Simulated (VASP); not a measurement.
Input of a VASP 6.6.1 run:

Contents of INCAR:

```
SYSTEM = Si3Sn4
ALGO = Normal
EDIFF = 1E-6
ENCUT = 500
GGA = PE
GGA_COMPAT = .FALSE.
ISIF = 2
ISMEAR = 0
LASPH = .TRUE.
LCHARG = .FALSE.
LREAL = .FALSE.
LWAVE = .FALSE.
NBANDS = 43
NELM = 120
PREC = Accurate
SIGMA = 0.2
```

File KPOINTS:

```
k-points
0
G
  6 6 2
  0 0 0
```

POSCAR

```
Si3Sn4
1.0
    3.4790105218     -2.0993498473      0.2410403015
    3.4790105218      2.0993498473      0.2410403015
   -0.4851223328      0.0000000000     12.2710850740
Si Sn
3 4
Direct
    0.0140336718      0.7043480429      0.7857472284
    0.2956519571      0.9859663282      0.2142527716
    0.7642404021      0.2357595979      0.5000000000
    0.4434408991      0.8619645863      0.6236992003
    0.1380354137      0.5565591009      0.3763007997
    0.6519162636      0.3257332871      0.1185455258
    0.6742667129      0.3480837364      0.8814544742
```

Potentials or basis: VASP PAW PBE potentials, release 64 (Si, Sn_d).

The run is started by

```sh
$ cat potpaw_PBE.64/Si/POTCAR potpaw_PBE.64/Sn_d/POTCAR > POTCAR
$ mpirun -np 1 vasp_std > vasp.out
```

Estimate the pressure.

0.0 GPa.

What does it give for the band gap on the k mesh?

Zero (band 34 reaches 7.87 eV, above the bottom of band 35 at 5.44 eV).

Estimate the largest force.

0.100 eV/Å.

Forces on the atoms (eV/Å):
```
Si   0.054 -0.034  0.027
Si  -0.054 -0.034 -0.027
Si   0.000 -0.041  0.000
Sn  -0.051  0.017 -0.084
Sn   0.051  0.017  0.084
Sn   0.007  0.037  0.070
Sn  -0.007  0.037 -0.070
```

Caveat: spin-orbit coupling is left out, which moves the levels of the heavy elements.

Timing: the PBE single point behind this (7 atoms in its input) took 2.7 min of wall time on one MPI rank of Intel Xeon 6975P-C (Granite Rapids). The host was shared, so the time is rough.
